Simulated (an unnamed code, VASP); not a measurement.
## TiAl: VASP beside the unnamed code

INCAR

```
PREC = Accurate
ENCUT = 520
EDIFF = 1E-7
ISMEAR = 0
SIGMA = 0.15
LREAL = F
LASPH = T
NELM = 100
ALGO = Fast
ISIF = 2
LWAVE = F
LCHARG = F
GGA = PS
NBANDS = 14
```

KPOINTS

```
regular mesh
0
Gamma
  24 24 14
```

POSCAR

```
TiAl
1.0
    3.0756469875      0.0000000000      0.0000000000
   -1.5378234937      2.6635884242      0.0000000000
    0.0000000000      0.0000000000      4.4351469498
Ti Al
1 1
Direct
    0.0000000000      0.0000000000      0.0000000000
    0.3333333333      0.6666666667      0.5000000000
```

Input for the unnamed code:

```yaml
crystal:
  lattice:
    - [3.0756469875, 0.0, 0.0]
    - [-1.5378234937, 2.6635884242, 0.0]
    - [0.0, 0.0, 4.4351469498]
  atoms:
    - { symbol: Ti, position: [0.0, 0.0, 0.0] }
    - { symbol: Al, position: [0.3333333333, 0.6666666667, 0.5] }
basis:
  ecutwfc: 420
kpoints:
  mp_grid: { grid: [24, 24, 14] }
hamiltonian:
  xc: pbesol
scf:
  occupations: { method: gaussian, width: 0.15 }
output:
  forces: true
  stress: true
  eigenvalues: true
```

Change from the starting cell: strain +0.080 along x and y, -0.040 along z, atoms carried along.

Alike in both runs: task single point; functional PBEsol; k mesh 24 × 24 × 14; occupations gaussian, width 0.15 eV; no spin polarisation.

|  | VASP | unnamed code |
| --- | --- | --- |
| version | VASP 6.6.1 | unnamed code |
| potentials or method | VASP PAW PBE potentials, release 64 (Ti_sv, Al) | scalar-relativistic, plane waves, PAW |
| plane-wave cutoff (eV) | 520 | 420 |
| valence electrons in the cell | 15 | 15 |

The unnamed code gave:

```
gap on the k mesh at the Fermi level (eV)                     : none
pressure (GPa)                                                : -8.6
traceless stress, the component that is largest in VASP (GPa) : 6.36
```

Question: What did VASP give for the same quantities?

Answer: gap on the k mesh at the Fermi level (eV): none; pressure (GPa): -8.5; traceless stress, the component that is largest in VASP (GPa): 6.39.

VASP's potentials were made for PBE, not for PBEsol. A gap of «none» marks a metal or a gap that the smearing closes.

How long it took:

- unnamed code: 4.2 s of wall time on 2 threads of an Intel Xeon 6975P-C (Granite Rapids), started by `dft run input.yaml --threads 2 --pin off --max-ram 5120MiB --backend cpu --events-out ev --progress --plain --runs-dir out`.

Each time is that of a single run on a host shared with other jobs, which can slow it. A run may also have computed things that aren't shown. The unnamed code was a development build.
